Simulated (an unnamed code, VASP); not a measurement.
## ZnCd5O6 in VASP and in the unnamed code

INCAR

```
SYSTEM = ZnCd5O6
PREC = Accurate
ENCUT = 520
EDIFF = 1E-6
ISMEAR = 0
SIGMA = 0.1
LREAL = .FALSE.
LASPH = .TRUE.
NELM = 60
ALGO = Fast
ISIF = 2
LWAVE = .FALSE.
LCHARG = .FALSE.
GGA = PE
NBANDS = 66
```

The input KPOINTS:

```
regular mesh
0
G
  6 2 6
  0 0 0
```

Contents of POSCAR:

```
ZnCd5O6
1.0
    3.3771769431      0.0000000000      0.0000000000
    0.0000000000     13.8814165309      0.0000000000
    0.0000000000      0.0000000000      3.3853548127
Zn Cd O
1 5 6
Direct
    0.5000000000      0.0000000000      0.4245874644
    0.0000000000      0.5000000000      0.9972037559
    0.5000000000      0.6718646864      0.4961716017
    0.0000000000      0.8405820890      0.9877544824
    0.0000000000      0.1594179110      0.9877544824
    0.5000000000      0.3281353136      0.4961716017
    0.0000000000      0.6708788535      0.9979272301
    0.5000000000      0.8463910979      0.5080724246
    0.0000000000      0.0000000000      0.0989590188
    0.5000000000      0.1536089021      0.5080724246
    0.0000000000      0.3291211465      0.9979272301
    0.5000000000      0.5000000000      0.4975571879
```

Input for the unnamed code:

```yaml
crystal:
  lattice:
    - [3.3771769431, 0.0, 0.0]
    - [0.0, 13.8814165309, 0.0]
    - [0.0, 0.0, 3.3853548127]
  atoms:
    - { symbol: Zn, position: [0.5, 0.0, 0.4245874644] }
    - { symbol: Cd, position: [0.0, 0.5, 0.9972037559] }
    - { symbol: Cd, position: [0.5, 0.6718646864, 0.4961716017] }
    - { symbol: Cd, position: [0.0, 0.840582089, 0.9877544824] }
    - { symbol: Cd, position: [0.0, 0.159417911, 0.9877544824] }
    - { symbol: Cd, position: [0.5, 0.3281353136, 0.4961716017] }
    - { symbol: O, position: [0.0, 0.6708788535, 0.9979272301] }
    - { symbol: O, position: [0.5, 0.8463910979, 0.5080724246] }
    - { symbol: O, position: [0.0, 0.0, 0.0989590188] }
    - { symbol: O, position: [0.5, 0.1536089021, 0.5080724246] }
    - { symbol: O, position: [0.0, 0.3291211465, 0.9979272301] }
    - { symbol: O, position: [0.5, 0.5, 0.4975571879] }
basis:
  ecutwfc: 420
kpoints:
  mp_grid: { grid: [6, 2, 6] }
hamiltonian:
  xc: pbe
scf:
  occupations: { method: gaussian, width: 0.1 }
  lower_state_search: "off"
output:
  forces: true
  stress: true
  eigenvalues: true
```

Change from the starting cell: the structure that the rattled cell fell into.

Alike in both runs: task single point; functional PBE; k mesh 6 × 2 × 6; occupations gaussian, width 0.1 eV; no spin polarisation.

```csv
,VASP,unnamed code
version,VASP 6.6.1,unnamed code
potentials or method,"VASP PAW PBE potentials, release 64 (Zn, Cd, O)","scalar-relativistic, plane waves, PAW"
plane-wave cutoff (eV),520,420
valence electrons in the cell,108,148
```

The unnamed code gave:

* gap on the k mesh at the Fermi level (eV): none
* pressure (GPa): 0.0
* traceless stress, the component that is largest in VASP (GPa): 0.10
* rms of the force components (eV/Å): 0.005

**Question.** Estimate VASP's values.

**Answer.** gap on the k mesh at the Fermi level (eV): none; pressure (GPa): 1.2; traceless stress, the component that is largest in VASP (GPa): 0.11; rms of the force components (eV/Å): 0.015.

Atom by atom the forces differ by 0.013 eV/Å (rms over components). A gap of «none» marks a metal or a gap that the smearing closes. VASP's potentials hold 108 valence electrons a cell and the unnamed code's 148, so a difference there can come from the potentials and not from the codes.

How long it took:

- unnamed code: 5.3 s of wall time on 4 threads of an Intel Xeon 6975P-C (Granite Rapids), started by `dft run input.yaml --threads 4 --pin off --max-ram 8192MiB --backend cpu --events-out ev --progress --plain --runs-dir out`.

Each time is that of a single run on a shared host, so it is rough. A run may also have computed things that aren't shown. The unnamed code was a development build.
